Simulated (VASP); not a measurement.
InAs, 2 atoms in the cell. Symmetry: Fm-3m, No. 225, cubic system. Conventional cell: a = 5.286 Å, b = 5.286 Å, c = 5.286 Å, α = 90.00°, β = 90.00°, γ = 90.00°. In (site symmetry m-3m) has 6 As at 2.64 Å within 3.5 Å. Within 3.5 Å of As (site symmetry m-3m) lie 6 In at 2.64 Å. 

| Item | Value |
| --- | --- |
| Program | VASP 6.6.1 |
| Task | relaxation of cell and atoms |
| Functional | r2SCAN |
| Dispersion | rVV10 |
| Potentials or basis | VASP PAW PBE potentials, release 64 (In_d, As) |
| Cutoff | 550 eV |
| k mesh | 14 × 14 × 14 |
| Occupations | gaussian, width 0.1 eV |
| Spin | no spin polarisation |
| Target pressure | 25 GPa |
| Dipole correction | no |
| Further INCAR settings | ALGO = Normal; EDIFF = 1e-07; IBRION = 2; EDIFFG = -0.004; NSW = 70; ISIF = 3 |

Potentials or basis: VASP PAW PBE potentials, release 64 (In_d, As).

Command:

```bash
$ cat potpaw_PBE.64/In_d/POTCAR potpaw_PBE.64/As/POTCAR > POTCAR
$ cp INCAR.step1 INCAR
$ mpirun -np 1 vasp_std > vasp.out
$ cp INCAR.step2 INCAR
$ mpirun -np 1 vasp_std > vasp.out
```

Hardware: 1 thread of Oxide Virtual Turin-like Processor (shared host).

Estimate the wall time of this run.

Run time: 22 min on 1 thread of Oxide Virtual Turin-like Processor, with other jobs on the host, peak memory 0.32 GiB. Counts: k points 104, ion steps 3.
